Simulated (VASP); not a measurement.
The system is Hf3C2.

```
Hf C
1.0
     2.28671    1.32023    4.84265
    -2.28671    1.32023    4.84265
     0.00000   -2.64047    4.84265
Hf C
3 2
Direct
  0.59574 0.59574 0.59574
  0.40426 0.40426 0.40426
  0.00000 0.00000 0.00000
  0.20005 0.20005 0.20005
  0.79995 0.79995 0.79995
```

The cell was generated, and may not be a known phase.

| Property | Result |
| --- | --- |
| Program | VASP 6.6.1 |
| Task | relaxation of cell and atoms |
| Functional | PBE |
| Potentials or basis | VASP PAW PBE potentials, release 64 (Hf_pv, C) |
| Cutoff | 600 eV |
| k mesh | 6 × 6 × 6 |
| Occupations | gaussian, width 0.1 eV |
| Spin | no spin polarisation |

At the start: pressure -11.8 GPa; volume 17.54 Å³/atom.

How do energy, volume and symmetry change on relaxing?

Over 19 steps the energy falls by 701.3 meV/atom and the volume is 17.19 Å³/atom (-2.0 %); space group R-3m (No. 166, to 0.1 Å) before and after.

Step by step:
```csv
step,energy change (eV),largest force (eV/Å),pressure (GPa),volume (Å³)
1,0.0000,1.2547,-11.85,87.72
2,-1.5690,1.6538,3.15,72.04
3,-1.6913,1.8226,11.92,68.06
4,-2.1657,1.5888,24.49,66.17
5,-2.1891,1.7459,21.65,66.47
6,-3.0145,0.7676,8.09,74.51
7,-3.0756,2.3841,2.31,83.84
8,-3.1362,1.5360,4.03,79.71
9,-3.2259,1.0471,-2.41,82.00
10,-3.2299,0.9292,-1.39,81.58
11,-3.3019,0.6639,-0.32,81.45
12,-3.4143,0.2411,3.56,81.07
13,-3.4681,0.1238,2.34,82.61
14,-3.4977,0.3386,0.66,85.56
15,-3.4989,0.2803,0.82,85.12
16,-3.4990,0.2688,0.87,85.03
17,-3.5045,0.1176,0.46,85.46
18,-3.5061,0.0565,0.09,85.86
19,-3.5063,0.0072,-0.05,85.94
```

Final structure:
```
CELL_PARAMETERS angstrom
2.52905 1.46015 3.87893
-2.52905 1.46015 3.87893
0.00000 -2.92030 3.87893
ATOMIC_POSITIONS crystal
Hf 0.62448 0.62448 0.62448
Hf 0.37552 0.37552 0.37552
Hf 0.00000 0.00000 0.00000
C 0.20047 0.20047 0.20047
C 0.79953 0.79953 0.79953
```

The PBE cell relaxation behind this (5 atoms in its input) took 11 min on one MPI rank of Intel Xeon 6975P-C (Granite Rapids). Launch command: `mpirun -np 1 vasp_std > vasp.out`. The host was shared, so the time is rough.
